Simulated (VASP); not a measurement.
A run of VASP 6.6.1 is set up as follows.

File INCAR:

```
SYSTEM = SnS2
ALGO     = Normal         ! electronic algorithm
DIPOL    = 0.5 0.5 0.384
EDIFF    = 1E-6           ! SCF threshold, eV
ENCUT    = 400            ! plane-wave cutoff, eV
GGA      = PE             ! functional
GGA_COMPAT= .FALSE.      
IDIPOL   = 3            
ISIF     = 2              ! what is computed and relaxed
ISMEAR   = 0              ! smearing method
IVDW     = 12             ! dispersion correction
LASPH    = .TRUE.         ! aspherical terms in the spheres
LCHARG   = .FALSE.        ! write CHGCAR
LDIPOL   = .TRUE.       
LREAL    = .FALSE.        ! projectors in reciprocal space
LWAVE    = .FALSE.        ! write WAVECAR
NBANDS   = 20             ! bands
NELM     = 120            ! most SCF steps
NELMDL   = -8           
PREC     = Accurate       ! precision mode
SIGMA    = 0.04           ! smearing width, eV
```

KPOINTS

```
k-points
0
G
  12 12 1
  0 0 0
```

The input POSCAR:

```
SnS2
1.0
    3.6644076159      0.0000000000      0.0000000000
   -1.8322038079      3.1734700852      0.0000000000
    0.0000000000      0.0000000000     23.7800000000
S Sn
2 1
Direct
    0.3333333333      0.6666666667      0.3220703697
    0.6666666667      0.3333333333      0.4469932074
    0.0000000000      0.0000000000      0.3843832007
```

Potentials or basis: VASP PAW PBE potentials, release 64 (S, Sn_d).

Command:

```sh
$ cat potpaw_PBE.64/S/POTCAR potpaw_PBE.64/Sn_d/POTCAR > POTCAR
$ mpirun -np 1 vasp_std > vasp.out
```

Problem. Estimate the largest force.

Solution. 0.067 eV/Å.

Problem. What does it give for the band gap on the k mesh?

Solution. 1.57 eV (least direct gap 1.83 eV).

Problem. What does it give for the dispersion energy per atom?

Solution. -0.232 eV.

Forces in eV/Å, atoms in the order of the input:
```
S    0.000  0.000 -0.016
S    0.000  0.000 -0.051
Sn   0.000  0.000  0.067
```

Caveat: spin-orbit coupling is left out, which moves the levels of the heavy elements.

Run time: the PBE+D3(BJ) single point behind this (3 atoms in its input) took 88 s of wall time on one MPI rank of Intel Xeon (Emerald Rapids). The host was shared with other jobs, which can slow a run.
